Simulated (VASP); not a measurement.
Input of a VASP 6.6.1 run:

INCAR

```
SYSTEM = CoO
PREC = Accurate
ENCUT = 520
EDIFF = 1E-7
ISMEAR = -1
SIGMA = 0.05
LREAL = .FALSE.
LASPH = .TRUE.
NELM = 150
ALGO = Fast
ISIF = 2
LWAVE = .FALSE.
LCHARG = .FALSE.
ISPIN = 2
MAGMOM = 3.5 3.5 0 0
LORBIT = 11
LMAXMIX = 4
GGA = PS
NBANDS = 27
```

File KPOINTS:

```
Automatic mesh
0
G
  10 10 5
  0 0 0
```

The input POSCAR:

```
CoO
1.0
    3.1976457435      0.0000000000      0.0000000000
   -1.5988228718      2.7692424462      0.0000000000
    0.0000000000      0.0000000000      5.2287097100
Co O
2 2
Direct
    0.3333333333      0.6666666667      0.5033624100
    0.0000000000      0.0000000000      0.0034741400
    0.3333333333      0.6666666667      0.8715556000
    0.0000000000      0.0000000000      0.3716088500
```

Potentials or basis: VASP PAW PBE potentials, release 64 (Co, O).

Run with:

```sh
$ cat potpaw_PBE.64/Co/POTCAR potpaw_PBE.64/O/POTCAR > POTCAR
$ mpirun -np 1 vasp_std > vasp.out
```

(1) Predict the net moment.

(2) What does it give for the site moments?

(3) Predict the pressure.

## Answers

(1) 5.79 μB per cell.

(2) Co +2.47; O +0.32 μB.

(3) -7.5 GPa.

Caveat: the cell stands under tension; the PAW data sets were made with another functional, which shifts forces and pressure a little.

Timing: the PBEsol single point behind this (4 atoms in its input) took 4.9 min on one MPI rank of virtual AMD Turin. The host was shared with other jobs.
